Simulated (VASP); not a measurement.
# SiGe (P6_3mc) in VASP: notebook, part 2 of 2

VASP 6.6.1.

## (5) Single point, PBEsol (biaxial strain in the a-b plane: +1.0 %, then relaxed in part)

Contents of INCAR:

```
ALGO     = Normal         # electronic algorithm
EDIFF    = 1E-7           # SCF threshold, eV
ENCUT    = 520            # plane-wave cutoff, eV
GGA      = PS             # functional
ISIF     = 2              # what is computed and relaxed
ISMEAR   = 0              # smearing method
LASPH    = T              # aspherical terms in the spheres
LCHARG   = F              # write CHGCAR
LREAL    = F              # projectors in reciprocal space
LWAVE    = F              # write WAVECAR
NBANDS   = 26             # bands
NELM     = 60             # most SCF steps
PREC     = Accurate       # precision mode
SIGMA    = 0.02           # smearing width, eV
```

Contents of KPOINTS:

```
k-points
0
Gamma
  12 12 6
```

Contents of POSCAR:

```
SiGe
1.0
    3.9396028582      0.0000000000      0.0000000000
   -1.9698014291      3.4117961560      0.0000000000
    0.0000000000      0.0000000000      6.4247913497
Si Ge
2 2
Direct
    0.6666666667      0.3333333333      0.8753921940
    0.3333333333      0.6666666667      0.3753921940
    0.6666666667      0.3333333333      0.4996068060
    0.3333333333      0.6666666667     -0.0003931940
```

Potentials or basis: VASP PAW PBE potentials, release 64 (Si, Ge_d).

Command:

```console
> cat potpaw_PBE.64/Si/POTCAR potpaw_PBE.64/Ge_d/POTCAR > POTCAR
> mpirun -np 1 vasp_std > vasp.out
```

OUTCAR:

```text
EDIFF = 1E-7
   ENCUT = 520
   GGA = PS
   ISIF = 2
   ISMEAR = 0
   LASPH = T
   LREAL = F
   NELM = 60
   PREC = Accurate

 ion  position               nearest neighbor table
   1  0.667  0.333  0.875-   4 2.41   4 2.41   4 2.41   3 2.41
   2  0.333  0.667  0.375-   3 2.41   3 2.41   3 2.41   4 2.41
   3  0.667  0.333  0.500-   2 2.41   2 2.41   2 2.41   1 2.41
   4  0.333  0.667  1.000-   1 2.41   1 2.41   1 2.41   2 2.41

[... 897 lines left out ...]

  FORCE on cell =-STRESS in cart. coord.  units (eV):
  Direction    XX          YY          ZZ          XY          YZ          ZX
  --------------------------------------------------------------------------------------
  -------------------------------------------------------------------------------------
  Total       -1.0574199     -1.0574199      0.0005194      0.0000000      0.0000000      0.0000000
  in kB      -19.6183968    -19.6183968      0.0096367      0.0000000      0.0000000      0.0000000
  external PRESSURE =     -13.0757189 kB  Pullay stress =       0.0000000 kB

 VOLUME and BASIS-vectors are now :
 -----------------------------------------------------------------------------
  energy-cutoff  :      520.00
  volume of cell :       86.36
      direct lattice vectors                 reciprocal lattice vectors
     3.939602858  0.000000000  0.000000000     0.253832692  0.146550373  0.000000000
    -1.969801429  3.411796156  0.000000000     0.000000000  0.293100746  0.000000000
     0.000000000  0.000000000  6.424791350     0.000000000  0.000000000  0.155647078

 POSITION                                       TOTAL-FORCE (eV/Angst)
 -----------------------------------------------------------------------------------
      1.96980      1.13727      5.62421         0.000000     -0.000000     -0.000867
     -0.00000      2.27453      2.41182         0.000000     -0.000000     -0.000867
      1.96980      1.13727      3.20987        -0.000000     -0.000000      0.000867
     -0.00000      2.27453      6.42227         0.000000      0.000000      0.000867
 -----------------------------------------------------------------------------------
    total drift:                                0.000000      0.000000     -0.000912

  FREE ENERGIE OF THE ION-ELECTRON SYSTEM (eV)
  ---------------------------------------------------
  free  energy   TOTEN  =       -21.2506583623 eV

  energy  without entropy=      -21.2506583623  energy(sigma->0) =      -21.25065836
```

stdout:

```text
POSCAR found type information on POSCAR SiGe
 POSCAR found :  2 types and       4 ions
 scaLAPACK will be used
 -----------------------------------------------------------------------------
|                                                                             |
|                                                                             |
|     You enforced a specific xc type in the INCAR file but a different       |
|     I HOPE YOU KNOW WHAT YOU ARE DOING!                                     |
|                                                                             |
 -----------------------------------------------------------------------------

 LDA part: xc-table for (Slater+PW92), standard interpolation
 POSCAR, INCAR and KPOINTS ok, starting setup
 FFT: planning ... GRIDC
 FFT: planning ... GRID_SOFT
 FFT: planning ... GRID
 WAVECAR not read
 entering main loop
```

It took 1.9 min on 1 thread of Intel Xeon Platinum 8375C at 2.90GHz (Ice Lake), shared host; peak memory 0.28 GiB.

What came out:

```
Free energy            : -21.2507 eV
Pressure               : -1.3 GPa
Band gap on the k mesh : 0.23 eV
```

Caveat: the cell differs from its parent crystal (biaxial strain in the a-b plane: +1.0 %, then relaxed in part); semilocal functionals underestimate gaps, and a narrow one can read as zero; the PAW data sets were made with another functional, which shifts forces and pressure a little. A k mesh can miss the band edges.

## (6) Single point, PBEsol (biaxial strain in the a-b plane: +1.0 %)

Contents of INCAR:

```
SYSTEM = SiGe
PREC     = Accurate       ! precision mode
ENCUT    = 520            ! plane-wave cutoff, eV
EDIFF    = 1E-6           ! SCF threshold, eV
ISMEAR   = 0              ! smearing method
SIGMA    = 0.02           ! smearing width, eV
LREAL    = .FALSE.        ! projectors in reciprocal space
LASPH    = .TRUE.         ! aspherical terms in the spheres
NELM     = 60             ! most SCF steps
ALGO     = Normal         ! electronic algorithm
ISIF     = 2              ! what is computed and relaxed
LWAVE    = .FALSE.        ! write WAVECAR
LCHARG   = .FALSE.        ! write CHGCAR
GGA      = PS             ! functional
NBANDS   = 26             ! bands
```

Contents of KPOINTS:

```
Automatic mesh
0
G
  12 12 6
  0 0 0
```

Contents of POSCAR:

```
SiGe
1.0
    3.9396028582      0.0000000000      0.0000000000
   -1.9698014291      3.4117961560      0.0000000000
    0.0000000000      0.0000000000      6.4047324129
Si Ge
2 2
Direct
    0.6666666667      0.3333333333      0.8745463421
    0.3333333333      0.6666666667      0.3745463421
    0.6666666667      0.3333333333      0.5004526579
    0.3333333333      0.6666666667      0.0004526579
```

Potentials or basis: VASP PAW PBE potentials, release 64 (Si, Ge_d).

Command:

```console
> cat potpaw_PBE.64/Si/POTCAR potpaw_PBE.64/Ge_d/POTCAR > POTCAR
> mpirun -np 1 vasp_std > vasp.out
```

OUTCAR:

```text
SYSTEM = SiGe
   PREC = Accurate
   ENCUT = 520
   EDIFF = 1E-6
   ISMEAR = 0
   LREAL = .FALSE.
   LASPH = .TRUE.
   NELM = 60
   ISIF = 2
   GGA = PS

 ion  position               nearest neighbor table
   1  0.667  0.333  0.875-   3 2.40   4 2.41   4 2.41   4 2.41
   2  0.333  0.667  0.375-   4 2.40   3 2.41   3 2.41   3 2.41
   3  0.667  0.333  0.500-   1 2.40   2 2.41   2 2.41   2 2.41
   4  0.333  0.667  0.000-   2 2.40   1 2.41   1 2.41   1 2.41

  LATTYP: Found a hexagonal cell.
 ALAT       =     3.9396028582
 C/A-ratio  =     1.6257304717

  Lattice vectors:

 A1 = (   3.9396028582,   0.0000000000,   0.0000000000)
 A2 = (  -1.9698014291,   3.4117961560,   0.0000000000)
 A3 = (   0.0000000000,   0.0000000000,   6.4047324129)

Analysis of symmetry for initial positions (statically):
=====================================================================
 Subroutine PRICEL returns:
 Original cell was already a primitive cell.

 Routine SETGRP: Setting up the symmetry group for a
 hexagonal supercell.
[... 170 lines left out ...]
  free energy    TOTEN  =       -21.24800130 eV

  energy without entropy =      -21.24800130  energy(sigma->0) =      -21.24800130

 E-fermi :   5.5355     XC(G=0):  -9.8190

 val. band max:        5.4192121346   @ k =   0.0000   0.0000   0.0000
 cond. band min:       5.6247280827   @ k =   0.0000   0.0000   0.0000
 fundamental gap:      0.2055159481
 Fermi energy:         5.5354873729

 k-point     1 :       0.0000    0.0000    0.0000
  band No.  band energies     occupation
      1     -19.0959      2.00000
      2     -19.0956      2.00000
      3     -19.0917      2.00000
      4     -19.0917      2.00000
      5     -19.0890      2.00000
      6     -19.0890      2.00000
[... 685 lines left out ...]
     25      12.2594      0.00000
     26      12.7377      0.00000

 [... further k-points ...]

------------------------ aborting loop because EDIFF is reached ----------------------------------------

  FORCE on cell =-STRESS in cart. coord.  units (eV):
  Direction    XX          YY          ZZ          XY          YZ          ZX
  --------------------------------------------------------------------------------------
  -------------------------------------------------------------------------------------
  Total       -1.1469503     -1.1469503      0.5868097      0.0000000      0.0000000      0.0000000
  in kB      -21.3461059    -21.3461059     10.9212259      0.0000000      0.0000000      0.0000000
  external PRESSURE =     -10.5903287 kB  Pullay stress =       0.0000000 kB

 VOLUME and BASIS-vectors are now :
 -----------------------------------------------------------------------------
  energy-cutoff  :      520.00
  volume of cell :       86.09
      direct lattice vectors                 reciprocal lattice vectors
     3.939602858  0.000000000  0.000000000     0.253832692  0.146550373  0.000000000
    -1.969801429  3.411796156  0.000000000     0.000000000  0.293100746  0.000000000
     0.000000000  0.000000000  6.404732413     0.000000000  0.000000000  0.156134548

 POSITION                                       TOTAL-FORCE (eV/Angst)
 -----------------------------------------------------------------------------------
      1.96980      1.13727      5.60124         0.000000     -0.000000      0.162489
     -0.00000      2.27453      2.39887        -0.000000      0.000000      0.162489
      1.96980      1.13727      3.20527        -0.000000      0.000000     -0.162489
     -0.00000      2.27453      0.00290         0.000000     -0.000000     -0.162489
 -----------------------------------------------------------------------------------
    total drift:                                0.000000      0.000000      0.001427

  FREE ENERGIE OF THE ION-ELECTRON SYSTEM (eV)
  ---------------------------------------------------
  free  energy   TOTEN  =       -21.2480013046 eV

  energy  without entropy=      -21.2480013046  energy(sigma->0) =      -21.24800130
```

OSZICAR:

```text
N       E                     dE             d eps       ncg     rms          rms(c)
DAV:   1     0.264790151147E+03    0.26479E+03   -0.17543E+04  4616   0.293E+03
DAV:   2     0.217478854852E+02   -0.24304E+03   -0.23405E+03  4024   0.640E+02
DAV:   3    -0.198780469323E+02   -0.41626E+02   -0.41185E+02  4754   0.154E+02
DAV:   4    -0.215718039689E+02   -0.16938E+01   -0.16905E+01  4748   0.343E+01
DAV:   5    -0.216079244213E+02   -0.36120E-01   -0.36111E-01  4798   0.571E+00    0.572E+00
DAV:   6    -0.213637500680E+02    0.24417E+00   -0.10038E-01  4636   0.239E+00    0.333E+00
DAV:   7    -0.212454101069E+02    0.11834E+00   -0.17361E-01  4280   0.271E+00    0.217E-01
DAV:   8    -0.212476817217E+02   -0.22716E-02   -0.15846E-02  4858   0.136E+00    0.105E-01
DAV:   9    -0.212478856869E+02   -0.20397E-03   -0.40322E-04  5136   0.177E-01    0.759E-02
DAV:  10    -0.212479798023E+02   -0.94115E-04   -0.10027E-04  4568   0.912E-02    0.224E-02
DAV:  11    -0.212479995904E+02   -0.19788E-04   -0.19567E-05  4444   0.237E-02    0.425E-03
DAV:  12    -0.212480012253E+02   -0.16349E-05   -0.21049E-06  4130   0.139E-02    0.211E-03
DAV:  13    -0.212480013046E+02   -0.79363E-07   -0.21006E-07  2540   0.518E-03
   1 F= -.21248001E+02 E0= -.21248001E+02  d E =-.294607E-13
```

It took 1.7 min on 1 thread of Intel Xeon Platinum 8375C at 2.90GHz (Ice Lake), shared host; peak memory 0.28 GiB.

What came out:

* Free energy: -21.2480 eV
* Pressure: -1.1 GPa
* Largest force: 0.162 eV/Å
* Band gap on the k mesh: 0.21 eV

Forces in eV/Å, atoms in the order of the input:
```
Si   0.000  0.000  0.162
Si   0.000  0.000  0.162
Ge   0.000  0.000 -0.162
Ge   0.000  0.000 -0.162
```

Caveat: the cell differs from its parent crystal (biaxial strain in the a-b plane: +1.0 %); semilocal functionals underestimate gaps, and a narrow one can read as zero; the PAW data sets were made with another functional, which shifts forces and pressure a little. A k mesh can miss the band edges.

## (7) Overview

| cell | gap on the mesh (eV) | pressure (GPa) | largest force (eV/Å) |
| --- | --- | --- | --- |
| a = 3.862, b = 3.862, c = 6.482 Å, angles 90.0, 90.0, 120.0°, 4 atoms, atomic positions A | 0.36 | 1.2 | 0.17 |
| a = 3.901, b = 3.901, c = 6.443 Å, angles 90.0, 90.0, 120.0°, 4 atoms, atomic positions A | 0.35 | 0.0 | - |
| a = 3.940, b = 3.940, c = 6.425 Å, angles 90.0, 90.0, 120.0°, 4 atoms, atomic positions B | 0.23 | -1.3 | - |
| a = 3.940, b = 3.940, c = 6.405 Å, angles 90.0, 90.0, 120.0°, 4 atoms, atomic positions A | 0.21 | -1.1 | 0.16 |

Alike in all rows: task single point; level PBEsol; potentials or basis VASP PAW PBE potentials, release 64 (Si, Ge_d); no spin polarisation; k mesh 12 × 12 × 6; cutoff (eV) 520; smearing gaussian 0.02 eV.

Caveats: semilocal functionals underestimate gaps, and a narrow one can read as zero; the PAW data sets were made with another functional, which shifts forces and pressure a little.

Total energies depend on the potentials used, so only differences within one code and one set of settings carry meaning.
